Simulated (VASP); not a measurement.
# TaSe2 (r_r1.b) in VASP: single point with PBEsol+D4

Aim: the single point of TaSe2 (r_r1.b) with PBEsol+D4.

Program: VASP 6.6.1. These are calculated values, not measurements. Logs are shortened: lines on timing, memory, paths and dates and some standing lists are left out, and cuts for length are marked.

### 1 The cell of the first run

The cell holds a slab with vacuum, 3 atoms: a = 3.435 Å, b = 3.435 Å, c = 25.160 Å, α = 90.00°, β = 90.00°, γ = 120.00°.

### 2 Single point, PBEsol+D4

INCAR

```
SYSTEM = TaSe2
ALGO = Normal
DIPOL = 0.5 0.5 0.631
EDIFF = 1E-6
ENCUT = 400
GGA = PS
GGA_COMPAT = .FALSE.
IDIPOL = 3
ISIF = 2
ISMEAR = 0
IVDW = 13
LASPH = .TRUE.
LCHARG = .FALSE.
LDIPOL = .TRUE.
LREAL = .FALSE.
LWAVE = .FALSE.
NBANDS = 18
NELM = 120
NELMDL = -8
PREC = Accurate
SIGMA = 0.04
```

KPOINTS

```
k-points
0
G
  12 12 1
  0 0 0
```

POSCAR

```
TaSe2
1.0
    3.4345209457      0.0000000000      0.0000000000
   -1.7172604729      2.9743823888      0.0000000000
    0.0000000000      0.0000000000     25.1600000000
Se Ta
2 1
Direct
    0.3333333333      0.6666666667      0.5646753361
    0.3333333333      0.6666666667      0.6966988257
    0.0000000000      0.0000000000      0.6303579284
```

Potentials or basis: VASP PAW PBE potentials, release 64 (Se, Ta_pv).

On the command line:

```console
> cat potpaw_PBE.64/Se/POTCAR potpaw_PBE.64/Ta_pv/POTCAR > POTCAR
> mpirun -np 1 vasp_std > vasp.out
```

OUTCAR:

```text
SYSTEM = TaSe2
   EDIFF = 1E-6
   ENCUT = 400
   GGA = PS
   ISIF = 2
   ISMEAR = 0
   IVDW = 13
   LASPH = .TRUE.
   LREAL = .FALSE.
   NELM = 120
   NELMDL = -8
   PREC = Accurate

 ion  position               nearest neighbor table
   1  0.333  0.667  0.565-   3 2.58   3 2.58   3 2.58
   2  0.333  0.667  0.697-   3 2.59   3 2.59   3 2.59
   3  0.000  0.000  0.630-   1 2.58   1 2.58   1 2.58   2 2.59   2 2.59   2 2.59

  LATTYP: Found a hexagonal cell.
 ALAT       =     3.4345209457
 C/A-ratio  =     7.3256213597

  Lattice vectors:

 A1 = (   3.4345209457,   0.0000000000,   0.0000000000)
 A2 = (  -1.7172604729,   2.9743823888,   0.0000000000)
 A3 = (   0.0000000000,   0.0000000000,  25.1600000000)

Analysis of symmetry for initial positions (statically):
=====================================================================
 Subroutine PRICEL returns:
 Original cell was already a primitive cell.

 Routine SETGRP: Setting up the symmetry group for a
 hexagonal supercell.

 Subroutine GETGRP returns: Found  6 space group operations
 (whereof  6 operations were pure point group operations)
 out of a pool of 24 trial point group operations.

The static configuration has the point symmetry C_3v.

Analysis of symmetry for dynamics (positions and initial velocities):
=====================================================================
 Subroutine PRICEL returns:
 Original cell was already a primitive cell.

 Routine SETGRP: Setting up the symmetry group for a
 hexagonal supercell.

 Subroutine GETGRP returns: Found  6 space group operations
 (whereof  6 operations were pure point group operations)
 out of a pool of 24 trial point group operations.

The dynamic configuration has the point symmetry C_3v.

 Subroutine INISYM returns: Found  6 space group operations
 (whereof  6 operations are pure point group operations),
 and found     1 'primitive' translations

----------------------------------------------------------------------------------------

                                     Primitive cell

  volume of cell :     257.0240

  direct lattice vectors                    reciprocal lattice vectors
     3.434520946  0.000000000  0.000000000     0.291161421  0.168102125  0.000000000
    -1.717260473  2.974382389  0.000000000     0.000000000  0.336204250  0.000000000
     0.000000000  0.000000000 25.160000000     0.000000000  0.000000000  0.039745628

  length of vectors
     3.434520946  3.434520946 25.160000000     0.336204250  0.336204250  0.039745628

  position of ions in fractional coordinates (direct lattice)
     0.333333333  0.666666667  0.564675336
     0.333333333  0.666666667  0.696698826
     0.000000000  0.000000000  0.630357928

  ion indices of the primitive-cell ions
   primitive index   ion index
                 1           1
                 2           2
                 3           3

----------------------------------------------------------------------------------------

 KPOINTS: k-points

Automatic generation of k-mesh.
 Grid dimensions read from file:
 generate k-points for:   12   12    1

 Generating k-lattice:

  Cartesian coordinates                     Fractional coordinates (reciprocal lattice)
     0.024263452  0.014008510  0.000000000     0.083333333  0.000000000  0.000000000
     0.000000000  0.028017021  0.000000000     0.000000000  0.083333333  0.000000000
     0.000000000  0.000000000  0.039745628     0.000000000  0.000000000  1.000000000

  Length of vectors
     0.028017021  0.028017021  0.039745628

  Shift w.r.t. Gamma in fractional coordinates (k-lattice)
     0.000000000  0.000000000  0.000000000

 Subroutine IBZKPT returns following result:
 ===========================================

 Found     19 irreducible k-points:

 Following reciprocal coordinates:
            Coordinates               Weight
  0.000000  0.000000  0.000000      1.000000
  0.083333  0.000000  0.000000      6.000000
  0.166667  0.000000  0.000000      6.000000
  0.250000  0.000000  0.000000      6.000000
  0.333333  0.000000  0.000000      6.000000
  0.416667  0.000000  0.000000      6.000000
[... 11 lines left out ...]
  0.333333  0.250000  0.000000     12.000000
  0.333333  0.333333  0.000000      2.000000
   k-points           NKPTS =     19   k-points in BZ     NKDIM =     19   number of bands    NBANDS=     18
   number of dos      NEDOS =    301   number of ions     NIONS =      3
   total plane-waves  NPLWV =  96768
   dimension x,y,z NGX =    24 NGY =   24 NGZ =  168
   dimension x,y,z NGXF=    48 NGYF=   48 NGZF=  336
   ions per type =               2   1
   NGX,Y,Z   is equivalent  to a cutoff of  11.62, 11.62, 11.10 a.u.
   NGXF,Y,Z  is equivalent  to a cutoff of  23.23, 23.23, 22.20 a.u.
 SYSTEM =  TaSe2
   PREC   = accura    normal or accurate (medium, high low for compatibility)
   ISTART =      0    job   : 0-new  1-cont  2-samecut
   ICHARG =      2    charge: 1-file 2-atom 10-const
   ISPIN  =      1    spin polarized calculation?
   LNONCOLLINEAR =      F non collinear calculations
   LSORBIT =      F    spin-orbit coupling
   LASPH  =      T    aspherical Exc in radial PAW
   ENCUT  =  400.0 eV  29.40 Ry    5.42 a.u.   5.60  5.60 41.03*2*pi/ulx,y,z
   NELM   =    120;   NELMIN=  2; NELMDL= -8     # of ELM steps
   EDIFF  = 0.1E-05   stopping-criterion for ELM
   LREAL  =      F    real-space projection
   EDIFFG = 0.1E-04   stopping-criterion for IOM
   NSW    =      0    number of steps for IOM
   IBRION =     -1    ionic relax: 0-MD 1-quasi-New 2-CG
   NFREE  =      0    steps in history (QN), initial steepest desc. (CG)
   ISIF   =      2    stress and relaxation
   ISYM   =      2    0-nonsym 1-usesym 2-fastsym
   POTIM  = 0.5000    time-step for ionic-motion
   TEBEG  =    0.0;   TEEND  =   0.0 temperature during run
   PSTRESS=    0.0 pullay stress
   NELECT =      23.0000    total number of electrons
   NUPDOWN=      -1.0000    fix difference up-down
   EMIN   =  10.00;   EMAX   =-10.00  energy-range for DOS
   EFERMI =   0.00;   METHOD = LEGACY
   ISMEAR =     0;   SIGMA  =   0.04  broadening in eV -4-tet -1-fermi 0-gaus
   EFERMI_NEDOS =   21; number of points for ismear=-14 and -15
   IALGO  =     38    algorithm
   IMIX   =      4    mixing-type and parameters
     AMIX     =   0.40;   BMIX     =  1.00
     AMIX_MAG =   1.60;   BMIX_MAG =  1.00
  volume/ion in A,a.u.               =      85.67       578.16
  Fermi-wavevector in a.u.,A,eV,Ry     =   0.732250  1.383752  7.295315  0.536191
  Thomas-Fermi vector in A             =   1.824667
   LORBIT       =      0    0 simple, 1 ext, 2 COOP (PROOUT), +10 PAW based schemes
   GGA     = PS    functional components
   LHFCALC =     F    Hartree Fock is set to
   AEXX    =    0.0000 exact exchange contribution
   IVDW    =    13    specifies the selected vdW correction
   LEPSILON=     F    determine dielectric tensor
   LRPA    =     F    only Hartree local field effects (RPA)
 non-spin polarized calculation
 Gauss-broadening in eV      SIGMA  =   0.04
  energy-cutoff  :      400.00
  volume of cell :      257.02
 maximum number of plane-waves:      4727
 NGX is ok and might be reduce to    24
   NGX = 11   NGY = 11   NGZ = 83

 dipolmoment           0.000000      0.000000     -0.000130 electrons x Angstroem

 number of electron      22.9999997 magnetization

 dipolmoment           0.000000      0.000000      0.001620 electrons x Angstroem

 Free energy of the ion-electron system (eV)
  ---------------------------------------------------
  ext. energy  EPLUGINS =         0.00000000
  ---------------------------------------------------
  free energy    TOTEN  =       -22.67905156 eV

  energy without entropy =      -22.67713052  energy(sigma->0) =      -22.67809104

 E-fermi :  -3.0903     XC(G=0):  -3.0564

 val. band max:       -3.1165355791   @ k =   0.1667   0.1667   0.0000
 cond. band min:      -2.9660410454   @ k =   0.3333   0.1667   0.0000
 fundamental gap:      0.1504945337
 Fermi energy:        -3.0902994192

 k-point     1 :       0.0000    0.0000    0.0000
  band No.  band energies     occupation
      1     -37.5629      2.00000
      2     -37.4879      2.00000
      3     -37.4879      2.00000
      4     -17.1697      2.00000
      5     -15.8979      2.00000
      6      -8.5629      2.00000
[... 10 lines left out ...]
     17       1.1719      0.00000
     18       2.1536      0.00000

 k-point     2 :       0.0833    0.0000    0.0000
  band No.  band energies     occupation
      1     -37.5599      2.00000
      2     -37.5029      2.00000
      3     -37.4914      2.00000
      4     -17.0792      2.00000
      5     -15.8597      2.00000
      6      -8.4438      2.00000
[... 10 lines left out ...]
     17       1.6746      0.00000
     18       2.2852      0.00000

 k-point     3 :       0.1667    0.0000    0.0000
  band No.  band energies     occupation
      1     -37.5517      2.00000
      2     -37.5434      2.00000
      3     -37.5007      2.00000
      4     -16.8218      2.00000
      5     -15.7511      2.00000
      6      -8.1125      2.00000
[... 10 lines left out ...]
     17       2.3523      0.00000
     18       2.6446      0.00000

 k-point     4 :       0.2500    0.0000    0.0000
  band No.  band energies     occupation
      1     -37.5983      2.00000
      2     -37.5405      2.00000
      3     -37.5135      2.00000
      4     -16.4411      2.00000
      5     -15.5917      2.00000
      6      -7.7016      2.00000
[... 270 lines left out ...]
      4     -15.5485      2.00000
      5     -15.2147      2.00000
      6      -7.9576      2.00000
[... 10 lines left out ...]
     17       3.4480      0.00000
     18       4.4963      0.00000

 k-point    18 :       0.3333    0.2500    0.0000
  band No.  band energies     occupation
      1     -37.6691      2.00000
      2     -37.6015      2.00000
      3     -37.5140      2.00000
      4     -15.3605      2.00000
      5     -15.1332      2.00000
      6      -7.9709      2.00000
[... 10 lines left out ...]
     17       2.9818      0.00000
     18       4.2592      0.00000

 k-point    19 :       0.3333    0.3333    0.0000
  band No.  band energies     occupation
      1     -37.6536      2.00000
      2     -37.6260      2.00000
      3     -37.5125      2.00000
      4     -15.2930      2.00000
      5     -15.1010      2.00000
      6      -7.7339      2.00000
[... 10 lines left out ...]
     17       3.2335      0.00000
     18       3.6193      0.00000

------------------------ aborting loop because EDIFF is reached ----------------------------------------

 vacuum level on the upper side and lower side of the slab       (xc-potential included)         0.003        -0.025

  DFT-D4 for vdW energy calculation

  Edisp (eV):   -0.41191

  FORCE on cell =-STRESS in cart. coord.  units (eV):
  Direction    XX          YY          ZZ          XY          YZ          ZX
  --------------------------------------------------------------------------------------
  -------------------------------------------------------------------------------------
  Total      -0.65137    -0.65137     0.11637     0.00000     0.00000     0.00000
  in kB      -4.06039    -4.06039     0.72542     0.00000     0.00000     0.00000
  external pressure =       -2.47 kB  Pullay stress =        0.00 kB

 VOLUME and BASIS-vectors are now :
 -----------------------------------------------------------------------------
  energy-cutoff  :      400.00
  volume of cell :      257.02
      direct lattice vectors                 reciprocal lattice vectors
     3.434520946  0.000000000  0.000000000     0.291161421  0.168102125  0.000000000
    -1.717260473  2.974382389  0.000000000     0.000000000  0.336204250  0.000000000
     0.000000000  0.000000000 25.160000000     0.000000000  0.000000000  0.039745628

 POSITION                                       TOTAL-FORCE (eV/Angst)
 -----------------------------------------------------------------------------------
     -0.00000      1.98292     14.20723         0.000000      0.000000     -0.128164
     -0.00000      1.98292     17.52894        -0.000000     -0.000000     -0.043218
      0.00000      0.00000     15.85981        -0.000000     -0.000000      0.171382
 -----------------------------------------------------------------------------------
    total drift:                                0.000000     -0.000000     -0.000614

  FREE ENERGIE OF THE ION-ELECTRON SYSTEM (eV)
  ---------------------------------------------------
  free  energy   TOTEN  =       -23.0909649399 eV

  energy  without entropy=      -23.0890438954  energy(sigma->0) =      -23.09000442

 vacuum level on the upper side and lower side of the slab         2.387         2.355
```

It took 84 s on 1 thread of Intel Xeon Platinum 8375C at 2.90GHz (Ice Lake), shared host; peak memory 0.32 GiB.

Results:

| Property | Result |
| --- | --- |
| Free energy | -23.0910 eV |
| Largest force | 0.171 eV/Å |
| Dispersion energy per atom | -0.137 eV |

Forces in eV/Å, atoms in the order of the input:
```
Se   0.000  0.000 -0.128
Se   0.000  0.000 -0.043
Ta   0.000  0.000  0.171
```

Caveat: the PAW data sets were made with another functional, which shifts forces and pressure a little; spin-orbit coupling is left out, which moves the levels of the heavy elements.
